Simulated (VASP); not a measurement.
**CsBe3Cr: single point with LDA**

The system is CsBe3Cr.

```xyz
10
Lattice="3.1323 5.4253 0.0000 -3.1323 5.4253 0.0000 0.0000 0.0000 5.3713" Properties=species:S:1:pos:R:3 pbc="T T T"
Be   -1.6156    4.5496    1.4583
Be   -1.6156    6.3009    4.1439
Be    0.0000    1.7513    1.4583
Be    1.6156    6.3009    4.1439
Be    1.6156    4.5496    1.4583
Be    0.0000    9.0993    4.1439
Cr    0.0000    0.0000    5.3466
Cr    0.0000    0.0000    2.6609
Cs   -0.0003    3.6170    4.0285
Cs   -0.0003    7.2335    1.3428
```

| Item | Value |
| --- | --- |
| Program | VASP 6.6.1 |
| Task | single point |
| Functional | LDA |
| Potentials or basis | VASP PAW LDA potentials, release 64 (Be, Cr_pv, Cs_sv) |
| Cutoff | 520 eV |
| k mesh | 6 × 6 × 6 |
| Occupations | fermi-dirac, width 0.1 eV |
| Spin | no spin polarisation |
| Dipole correction | no |
| Further INCAR settings | ALGO = Normal; EDIFF = 1e-07; NBANDS = 38 |

```
Pressure               : 3.5 GPa
Largest force          : 1.394 eV/Å
Band gap on the k mesh : zero (bands 27 and 28 overlap by 0.52 eV)
```

Forces in eV/Å, atoms in the order of the input:
```
Be   0.133 -0.077 -0.605
Be   0.133  0.077 -0.605
Be  -0.001  0.154 -0.605
Be  -0.133  0.077 -0.605
Be  -0.133 -0.077 -0.605
Be  -0.001 -0.154 -0.605
Cr   0.000  0.000  1.394
Cr   0.000  0.000  1.394
Cs   0.001 -0.001  0.420
Cs   0.001  0.001  0.420
```

Stress tensor (GPa, compression positive):
```
4.82 0.00 0.00
0.00 4.82 0.00
0.00 0.00 0.85
```

Levels at points of the mesh, in eV from the Fermi level:
```tsv
k point	band 25	band 26	band 27	band 28	band 29	band 30
(0.00, 0.00, 0.00)	-0.30	-0.30	-0.16	0.23	1.02	1.02
(0.50, 0.00, 0.00)	-0.46	-0.05	-0.03	0.08	0.32	1.22
(0.50, 0.50, 0.00)	-0.46	-0.05	-0.03	0.08	0.32	1.22
(0.00, 0.00, 0.50)	-0.34	-0.34	0.34	0.34	0.35	0.35
(0.50, 0.00, 0.50)	-0.42	-0.42	-0.18	-0.18	0.43	0.43
(0.50, 0.50, 0.50)	-0.42	-0.42	-0.18	-0.18	0.43	0.43
```

Run time: 7.7 min on 1 thread of Intel(R) Xeon(R) Platinum 8259CL CPU @ 2.50GHz (Skylake/Cascade Lake), with other jobs on the host, peak memory 0.51 GiB.

Caveat: the cell stands under pressure; spin-orbit coupling is left out, which moves the levels of the heavy elements; the run has no spin polarisation; forces of over 1 eV/Å act on the atoms, so gaps and moduli don't describe the material at rest. Spin polarisation is off, so any magnetic state and its effect on volume and gap are missing.
